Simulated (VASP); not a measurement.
Input of a VASP 6.6.1 run:

The input INCAR:

```
  ALGO = Fast
  EDIFF = 1E-6
  EDIFFG = -0.01
  ENCUT = 600
  GGA = PE
  IBRION = 2
  ISIF = 3
  ISMEAR = 0
  LASPH = True
  LCHARG = False
  LREAL = False
  LWAVE = False
  NELM = 100
  NSW = 80
  PREC = Accurate
  SIGMA = 0.1
```

Contents of KPOINTS:

```
k-points
0
Gamma
  12 12 10
```

File POSCAR:

```
Bi
1.0
    4.3863461386     -0.0000000001      0.0000000000
   -2.1931730693      3.7986871859      0.0000000000
    0.0000000000      0.0000000000      4.2236427836
Bi
2
Direct
    0.6666666667      0.3333333333      0.2500000000
    0.3333333333      0.6666666667      0.7500000000
```

Potentials or basis: VASP PAW PBE potentials, release 64 (Bi_d).

Run with:

```sh
$ cat potpaw_PBE.64/Bi_d/POTCAR > POTCAR
$ mpirun -np 1 vasp_std > vasp.out
```

Problem. Predict the space group after relaxing (to 0.1 Å).

Solution. P6_3/mmc (No. 194).

Problem. What does it give for the band gap on the k mesh?

Solution. Zero (bands 15 and 16 overlap by 2.64 eV).

Problem. Predict the relaxed cell.

Solution. a = 4.371 Å, b = 4.371 Å, c = 4.251 Å, α = 90.00°, β = 90.00°, γ = 120.00°.

Problem. What does it give for the relaxed volume?

Solution. 35.17 Å³/atom.

The path:
```tsv
step	energy change (eV)	largest force (eV/Å)	pressure (GPa)	volume (Å³)
1	0.0000	0.0000	0.04	70.38
2	-0.0003	0.0000	-0.05	70.47
3	-0.0003	0.0000	-0.15	70.55
4	-0.0005	0.0000	-0.04	70.34
```

Caveat: spin-orbit coupling is left out, which moves the levels of the heavy elements.

Cost: the PBE cell relaxation behind this (2 atoms in its input) took 8.2 min on one MPI rank of virtual AMD Turin. The host was shared with other jobs.
